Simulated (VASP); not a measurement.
Runs of VASP 6.6.1 on VN2. It takes space group I4/mcm (No. 140, tetragonal). Conventional cell: a = 4.301 Å, b = 4.301 Å, c = 4.983 Å, α = 90.00°, β = 90.00°, γ = 90.00°. V (site symmetry 422) has 8 N at 2.13 Å and 2 V at 2.49 Å within 2.8 Å. Within 1.9 Å of N (site symmetry m2m) lie 1 N at 1.40 Å. 

```csv
k mesh,smearing,gap on the mesh (eV),pressure (GPa),largest force (eV/Å)
12 × 12 × 12,gaussian 0.3 eV,none,-10.5,0.37
10 × 10 × 10,gaussian 0.1 eV,none,-10.9,0.38
"6 × 6 × 6, shifted",gaussian 0.1 eV,none,-10.9,0.37
12 × 12 × 12,fermi-dirac 0.5 eV,none,(a),0.57
12 × 12 × 12,gaussian 0.2 eV,none,-10.7,0.38
```

Alike in all rows: task single point; level PBEsol; potentials or basis VASP PAW PBE potentials, release 64 (V_sv, N); no spin polarisation; cell as given; cutoff (eV) 520.

Problem. Fill in the values left out.

Solution. (a) -5.6.

Caveats: the PAW data sets were made with another functional, which shifts forces and pressure a little; the run has no spin polarisation.

A gap of «none» marks levels without a gap at the run's occupations.

Time and hardware: 5 timed runs behind this (PBEsol single point; inputs of 6 atoms) took 28 s to 2.7 min of wall time each (median 1.9 min), on one MPI rank of AMD EPYC 9R45 (Zen 5) or Intel Xeon 6975P-C (Granite Rapids). Launch command: `mpirun -np 1 vasp_std > vasp.out`. The hosts were shared, so the times are rough.
